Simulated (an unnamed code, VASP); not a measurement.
# IrRh5: VASP beside the unnamed code

Contents of INCAR:

```
PREC = Accurate ; ENCUT = 600
EDIFF = 1E-7 ; ISMEAR = 0
SIGMA = 0.1 ; LREAL = F
LASPH = T ; NELM = 60
ALGO = Fast ; ISIF = 3
LWAVE = F ; LCHARG = F
GGA = PE ; IBRION = 2
NSW = 100 ; EDIFFG = -0.01
```

File KPOINTS:

```
regular mesh
0
Gamma
  14 14 4
```

POSCAR

```
IrRh5
1.0
    2.7262624281      0.0000000000      0.0000000000
    0.0000000000      2.7262624281      0.0000000000
    0.0000000000      0.0000000000     11.4011387998
Ir Rh
1 5
Direct
    0.0000000000      0.0000000000      0.0000000000
    0.0000000000      0.0000000000      0.6653861630
    0.5000000000      0.5000000000      0.8339472674
    0.5000000000      0.5000000000      0.1660527326
    0.0000000000      0.0000000000      0.3346138370
    0.5000000000      0.5000000000      0.5000000000
```

Input for the unnamed code:

```yaml
crystal:
  lattice:
    - [2.7262624281, 0.0, 0.0]
    - [0.0, 2.7262624281, 0.0]
    - [0.0, 0.0, 11.4011387998]
  atoms:
    - { symbol: Ir, position: [0.0, 0.0, 0.0] }
    - { symbol: Rh, position: [0.0, 0.0, 0.665386163] }
    - { symbol: Rh, position: [0.5, 0.5, 0.8339472674] }
    - { symbol: Rh, position: [0.5, 0.5, 0.1660527326] }
    - { symbol: Rh, position: [0.0, 0.0, 0.334613837] }
    - { symbol: Rh, position: [0.5, 0.5, 0.5] }
basis:
  ecutwfc: 420
kpoints:
  mp_grid: { grid: [14, 14, 4] }
hamiltonian:
  xc: pbe
scf:
  occupations: { method: gaussian, width: 0.1 }
output:
  forces: true
  stress: true
  eigenvalues: true
  write_density: true
  write_potential: true
  elf: true
  volumetric_format: npy
relax:
  adjacent_minimum: "off"
  f_tol: 0.01
  max_steps: 80
  cell: { stress_tol: 0.05 }
```

Alike in both runs: task relaxation of cell and atoms; functional PBE; k mesh 14 × 14 × 4; occupations gaussian, width 0.1 eV; no spin polarisation.

|  | VASP | unnamed code |
| --- | --- | --- |
| version | VASP 6.6.1 | unnamed code |
| potentials or method | VASP PAW PBE potentials, release 64 (Ir, Rh_pv) | scalar-relativistic, plane waves, PAW |
| plane-wave cutoff (eV) | 600 | 420 |
| valence electrons in the cell | 84 | 102 |

```csv
,VASP,unnamed code,unnamed code less VASP
"gap on the k mesh at the Fermi level, each at its own relaxed structure (eV)",none,none,-
relaxed volume (Å³/atom),14.12,14.12,+0.004
relaxed length of the cell vector where the two differ most in proportion (Å),11.505,11.506,+0.0017
```

A gap of «none» marks a metal or a gap that the smearing closes. VASP's potentials hold 84 valence electrons a cell and the unnamed code's 102, so a difference there can come from the potentials and not from the codes.

Neither program's run includes spin-orbit coupling.

Run times:

- unnamed code: 87 s of wall time on 1 thread of an Intel Xeon Platinum 8488C (Sapphire Rapids), started by `dft run input.yaml --threads 1 --pin off --max-ram 2560MiB --backend cpu --events-out ev --progress --plain --runs-dir out`.

Each run was timed once on a shared host, so it is rough. The unnamed code's time covers its whole relaxation, of 4 steps. The unnamed code was a development build.
